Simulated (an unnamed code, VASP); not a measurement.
## Ta4O in VASP and in the unnamed code

INCAR

```
PREC = Accurate ; ENCUT = 520
EDIFF = 1E-6 ; ISMEAR = 0
SIGMA = 0.1 ; LREAL = F
LASPH = T ; NELM = 150
ALGO = Normal ; ISIF = 2
LWAVE = F ; LCHARG = F
ISPIN = 2 ; MAGMOM = 1 1 1 1 0
LORBIT = 11 ; LMAXMIX = 4
GGA = PE ; NBANDS = 37
```

Contents of KPOINTS:

```
Automatic mesh
0
Gamma
  6 6 4
```

File POSCAR:

```
Ta4O
1.0
    5.3810746695      0.0000000000      0.0000000000
   -2.6905373347      4.6601473634      0.0000000000
    0.0000000000      0.0000000000      3.7838475797
Ta O
4 1
Direct
    0.5000000000      0.0000000000      0.5000000000
    0.0000000000      0.5000000000      0.5000000000
    0.5000000000      0.5000000000      0.5000000000
    0.0000000000      0.0000000000      0.0000000000
    0.0000000000      0.0000000000      0.5000000000
```

Input for the unnamed code:

```yaml
crystal:
  lattice:
    - [5.3810746695, 0.0, 0.0]
    - [-2.6905373347, 4.6601473634, 0.0]
    - [0.0, 0.0, 3.7838475797]
  atoms:
    - { symbol: Ta, position: [0.5, 0.0, 0.5], spin: 1.0 }
    - { symbol: Ta, position: [0.0, 0.5, 0.5], spin: 1.0 }
    - { symbol: Ta, position: [0.5, 0.5, 0.5], spin: 1.0 }
    - { symbol: Ta, position: [0.0, 0.0, 0.0], spin: 1.0 }
    - { symbol: O, position: [0.0, 0.0, 0.5] }
basis:
  ecutwfc: 420
kpoints:
  mp_grid: { grid: [6, 6, 4] }
hamiltonian:
  xc: pbe
scf:
  occupations: { method: gaussian, width: 0.1 }
  lower_state_search: "off"
output:
  forces: true
  stress: true
  eigenvalues: true
  populations: true
magnetization:
  spin_polarized: true
```

Alike in both runs: task single point; functional PBE; k mesh 6 × 6 × 4; occupations gaussian, width 0.1 eV; collinear spin.

|  | VASP | unnamed code |
| --- | --- | --- |
| version | VASP 6.6.1 | unnamed code |
| potentials or method | VASP PAW PBE potentials, release 64 (Ta_pv, O) | scalar-relativistic, plane waves, PAW |
| plane-wave cutoff (eV) | 520 | 420 |
| valence electrons in the cell | 50 | 58 |

```csv
,VASP,unnamed code,unnamed code less VASP
gap on the k mesh at the Fermi level (eV),none,none,-
pressure (GPa),0.3,0.1,-0.25
"traceless stress, the component that is largest in VASP (GPa)",-0.21,-0.56,-0.350
net moment per atom (μB),0.00,0.00,0.000
```

A gap of «none» marks a metal or a gap that the smearing closes. The functional is the same, so the differences come from potentials, cutoffs and numerics. VASP's potentials hold 50 valence electrons a cell and the unnamed code's 58, so a difference there can come from the potentials and not from the codes. The unnamed code's warnings: seeded moment not kept.

The k mesh is coarse, so the values compare programs but aren't converged. Neither program's run includes spin-orbit coupling.

Run times:

|  | VASP | unnamed code |
| --- | --- | --- |
| wall time | not given | 6.3 s |
| run on | 1 core | 1 thread |
| processor | Intel Xeon 8259CL | AMD EPYC 9R45 (Zen 5) |
| launch command | `mpirun -np 1 vasp_std > vasp.out` | `dft run input.yaml --threads 1 --pin off --max-ram 2560MiB --backend cpu --events-out ev --progress --plain --runs-dir out` |

Each run was timed once on a host shared with other jobs, which can slow it. A time includes anything else that the run computed. The unnamed code was a development build.
